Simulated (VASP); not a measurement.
Here is a VASP 6.6.1 calculation.

Contents of INCAR:

```
ALGO = Normal
EDIFF = 1E-6
ENCUT = 700
GGA = CA
GGA_COMPAT = False
ISIF = 2
ISMEAR = 0
ISPIN = 2
LASPH = True
LCHARG = False
LDAU = True
LDAUJ = 0 0
LDAUL = 2 -1
LDAUPRINT = 1
LDAUTYPE = 2
LDAUU = 6 0
LMAXMIX = 4
LORBIT = 11
LREAL = False
LWAVE = False
MAGMOM = 4.01 4.01 -0.25 -0.25
NBANDS = 33
NELM = 200
NUPDOWN = 7.5
PREC = Accurate
SIGMA = 0.05
```

Contents of KPOINTS:

```
k-points
0
Gamma
  7 7 7
```

Contents of POSCAR:

```
MnO
1.0
    2.6723886600      0.0000000000      2.6723886600
    0.0000000000      2.6723886600      2.6723886600
    0.0000000000      0.0000000000      5.3447773200
Mn O
2 2
Direct
    0.0000000000      0.0000000000      0.0000000000
    0.0000000000      0.0000000000      0.5000000000
    0.5000000000      0.5000000000      0.7500000000
    0.5000000000      0.5000000000      0.2500000000
```

Potentials or basis: VASP PAW LDA potentials, release 64 (Mn_sv, O).

Command:

```bash
$ cat potpaw_LDA.64/Mn_sv/POTCAR potpaw_LDA.64/O/POTCAR > POTCAR
$ mpirun -np 1 vasp_std > vasp.out
```

Task: Estimate the pressure.

Result: -12.4 GPa.

Eigenvalues of the final occupation matrices:
```
    site  spin  trace               eigenvalues
site 1 d     1   4.34  0.84 0.84 0.84 0.91 0.91
site 1 d     2   0.56  0.03 0.03 0.03 0.23 0.23
site 2 d     1   4.34  0.84 0.84 0.84 0.91 0.91
site 2 d     2   0.56  0.03 0.03 0.03 0.23 0.23
```

Caveat: the cell stands under tension; the total moment is fixed, so each spin has its own Fermi level and the state may be an excited one.

Run time: the LDA+U single point behind this (4 atoms in its input) took 3.6 min of wall time on one MPI rank of AMD EPYC 7R43 (Zen 3). The host was shared with other jobs.
